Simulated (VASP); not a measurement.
Here is a VASP 6.6.1 calculation.

INCAR

```
SYSTEM = Au
  ALGO = Normal
  EDIFF = 1E-7
  EDIFFG = -0.03
  ENCUT = 500
  GGA = PS
  GGA_COMPAT = .False.
  IBRION = 2
  ISIF = 3
  ISMEAR = 0
  LASPH = .True.
  LCHARG = .False.
  LREAL = .False.
  LWAVE = .False.
  NELM = 120
  NELMIN = 4
  NSW = 50
  PREC = Accurate
  SIGMA = 0.1
```

Contents of KPOINTS:

```
k-points
0
Gamma
  6 6 6
  0 0 0
```

File POSCAR:

```
Au
1.0
    4.0700000000      0.0000000000      0.0000000000
    0.0000000000      4.0700000000      0.0000000000
    0.0000000000      0.0000000000      4.0700000000
Au
4
Direct
    0.0000000000      0.0000000000      0.0000000000
    0.0000000000      0.5000000000      0.5000000000
    0.5000000000      0.0000000000      0.5000000000
    0.5000000000      0.5000000000      0.0000000000
```

Potentials or basis: VASP PAW PBE potentials, release 64 (Au).

Command:

```sh
$ cat potpaw_PBE.64/Au/POTCAR > POTCAR
$ mpirun -np 1 vasp_std > vasp.out
```

Estimate the space group after relaxing (to 0.1 Å).

Fm-3m (No. 225).

Predict the relaxed volume.

17.01 Å³/atom.

What does it give for the relaxed cell?

a = 4.082 Å, b = 4.082 Å, c = 4.082 Å, α = 90.00°, β = 90.00°, γ = 90.00°.

The path:
```csv
step,energy change (eV),largest force (eV/Å),pressure (GPa),volume (Å³)
1,0.0000,0.0000,1.64,67.42
2,0.0061,0.0000,-2.66,69.11
3,-0.0031,0.0000,0.00,68.03
```

Caveat: the PAW data sets were made with another functional, which shifts forces and pressure a little.

Run time: the PBEsol cell relaxation behind this (4 atoms in its input) took 62 s of wall time on one MPI rank of Intel Xeon (Emerald Rapids). The host was shared with other jobs, which can slow a run.
